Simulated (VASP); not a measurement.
Write the native input for VASP 6.6.1 that does the following.

```
Task                   : single point
Functional             : PBE
Dispersion             : D3(BJ)
Potentials or basis    : VASP PAW PBE potentials, release 64 (Al, O)
Cutoff                 : 520 eV
k mesh                 : 3 × 3 × 3
Occupations            : fermi-dirac, width 0.3 eV
Spin                   : no spin polarisation
Dipole correction      : no
Further INCAR settings : LREAL = Auto; ALGO = Normal; EDIFF = 1e-07; NBANDS = 64
```

The structure of Al2O3 lies in POSCAR:

```
Al2O3
1.0
   -2.3752430000     -1.3713470000      8.6468560000
    2.3752430000     -1.3713470000      8.6468560000
    0.0000000000      2.7426940000      8.6468560000
Al O
8 12
Direct
    0.4909524105      0.5173497096      0.0333365981
    0.5973465452      0.6151973503      0.1586828255
    0.3525083011      0.3039658993     -0.0967100503
    0.2296906870      0.2618137161     -0.2388807906
    0.9637852268      1.0000762505      0.5496185668
    1.0710182647      1.1297911987      0.6263452851
    0.8553452342      0.8143810045      0.4212187244
    0.7218957100      0.7527978114      0.3046699837
    1.0661411453      0.7859592860     -0.1775727186
    0.7458843778      0.3730383153      0.5397726755
    0.3515086662      1.0899173259      0.2696236657
    0.8138165818      1.0761476359      0.0531582306
    1.0962333943      0.4532676009      0.4113851349
    0.4741191536      0.7747620773      0.6794959734
    0.5567019350      0.2011172643      0.4222975970
    0.2820029001      0.8702795522      0.0292336965
    0.8441237018      0.5564057715     -0.2278373411
    0.2810432827      0.5947796036      0.5693150922
    0.6357958008      0.9581207166     -0.1528378177
    0.9823393491      0.2730645507      0.1724561223
```

The input as run:

INCAR

```
ALGO = Normal
EDIFF = 1E-7
ENCUT = 520
GGA = PE
ISIF = 2
ISMEAR = -1
IVDW = 12
LASPH = T
LCHARG = F
LREAL = Auto
LWAVE = F
NBANDS = 64
NELM = 80
PREC = Accurate
SIGMA = 0.3
```

KPOINTS

```
k-points
0
Gamma
  3 3 3
```

Potentials or basis: VASP PAW PBE potentials, release 64 (Al, O).

The run is started by

```console
$ cat potpaw_PBE.64/Al/POTCAR potpaw_PBE.64/O/POTCAR > POTCAR
$ mpirun -np 1 vasp_std > vasp.out
```

It gave:

```json
{
 "Pressure": "18.2 GPa",
 "Largest force": "6.788 eV/Å",
 "Band gap on the k mesh": "4.18 eV",
 "Dispersion energy per atom": "-0.238 eV"
}
```

Caveat: the k points lie up to 0.52 Å⁻¹ apart; so wide a smearing shifts energies and pressures; forces of over 1 eV/Å act on the atoms, so gaps and moduli don't describe the material at rest.

Wall time 29 min on 1 thread of Intel(R) Xeon(R) Platinum 8488C (Sapphire Rapids), with other jobs on the host, peak memory 0.67 GiB.
